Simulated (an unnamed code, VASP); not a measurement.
**Hf7S in VASP and in the unnamed code**

```xyz
8
Lattice="3.2630 0.0000 0.0000 -1.6315 2.8259 0.0000 0.0000 0.0000 18.6708" Properties=species:S:1:pos:R:3 pbc="T T T"
Hf    0.0000    1.8839    1.8103
Hf    0.0000    1.8839   16.8606
Hf    1.6315    0.9420   14.3847
Hf    0.0000    1.8839    6.8252
Hf    1.6315    0.9420    9.3354
Hf    1.6315    0.9420    4.2862
Hf    0.0000    1.8839   11.8457
S     0.0000    0.0000    0.0000
```

Alike in both runs: functional PBE; k mesh 6 × 6 × 1; occupations gaussian, width 0.2 eV; no spin polarisation.

The unnamed code relaxed the structure, and its values are those at the end. VASP's run is a single point on that final structure, the one shown.

|  | VASP | unnamed code |
| --- | --- | --- |
| version | VASP 6.6.1 | unnamed code |
| potentials or method | VASP PAW PBE potentials, release 64 (Hf_pv, S) | scalar-relativistic, plane waves, PAW |
| plane-wave cutoff (eV) | 520 | 420 |
| valence electrons in the cell | 76 | 188 |

|  | VASP | unnamed code | unnamed code less VASP |
| --- | --- | --- | --- |
| gap on the k mesh at the Fermi level (eV) | none | none | - |
| pressure (GPa) | -0.5 | 0.0 | +0.49 |
| rms of the force components (eV/Å) | 0.003 | 0.008 | +0.0050 |

A gap of «none» marks a metal or a gap that the smearing closes. VASP's potentials hold 76 valence electrons a cell and the unnamed code's 188, so a difference there can come from the potentials and not from the codes.

The k mesh is coarse, so the values compare programs but aren't converged. Neither program's run includes spin-orbit coupling.

Run times:

|  | VASP | unnamed code |
| --- | --- | --- |
| wall time | not given | 45 s |
| run on | 1 core | 1 thread |
| processor | Intel Xeon Platinum 8488C (Sapphire Rapids) | Intel Xeon 6975P-C (Granite Rapids) |
| launch command | `mpirun -np 1 vasp_std > vasp.out` | `dft run input.yaml --threads 1 --pin off --max-ram 2560MiB --backend cpu --events-out ev --progress --plain --runs-dir out` |

Each run was timed once on a host shared with other jobs, which can slow it. The unnamed code's time covers its whole relaxation, of 5 steps. The unnamed code was a development build. These times show the scale of the cost.
